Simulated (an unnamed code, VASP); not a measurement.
One calculation of LaO4, two programs

```
La O
1.0
    -2.19894    2.19894    3.10009
     2.19894   -2.19894    3.10009
     2.19894    2.19894   -3.10009
La O
1 4
Cartesian
  0.0000 0.0000 0.0000
  0.0000 2.1989 1.5500
  2.1989 0.0000 1.5500
  0.0000 0.0000 2.4900
  0.0000 0.0000 3.7102
```

Change from the starting cell: species swapped into the SrAl4 type (I4/mmm, No. 139).

Alike in both runs: functional PBE; k mesh 12 × 12 × 12; occupations gaussian, width 0.1 eV; no spin polarisation.

The unnamed code relaxed the structure, and its values are those at the end. VASP's run is a single point on that final structure, the one shown.

|  | VASP | unnamed code |
| --- | --- | --- |
| version | VASP 6.6.1 | unnamed code |
| potentials or method | VASP PAW PBE potentials, release 64 (La, O) | scalar-relativistic, plane waves, PAW |
| plane-wave cutoff (eV) | 520 | 420 |
| valence electrons in the cell | 35 | 35 |

|  | VASP | unnamed code | unnamed code less VASP |
| --- | --- | --- | --- |
| gap on the k mesh at the Fermi level (eV) | none | none | - |
| pressure (GPa) | 0.9 | 0.0 | -0.85 |
| rms of the force components (eV/Å) | 0.417 | 0.001 | -0.4168 |

A gap of «none» marks a metal or a gap that the smearing closes. With one functional, cell and mesh, what is left measures potentials, basis and numerics.

Neither program's run includes spin-orbit coupling. Noted on VASP's run: the standard files for N, O and F lose accuracy on very short bonds.

Time and hardware:

- unnamed code: 106 s of wall time on 1 thread of an AMD EPYC 7R43 (Zen 3), started by `dft run input.yaml --threads 1 --pin off --max-ram 2560MiB --backend cpu --events-out ev --progress --plain --runs-dir out`.

Each time is that of a single run on a shared host, so it is rough. The unnamed code's time covers its whole relaxation, of 7 steps. The unnamed code was a development build. These times show the scale of the cost.
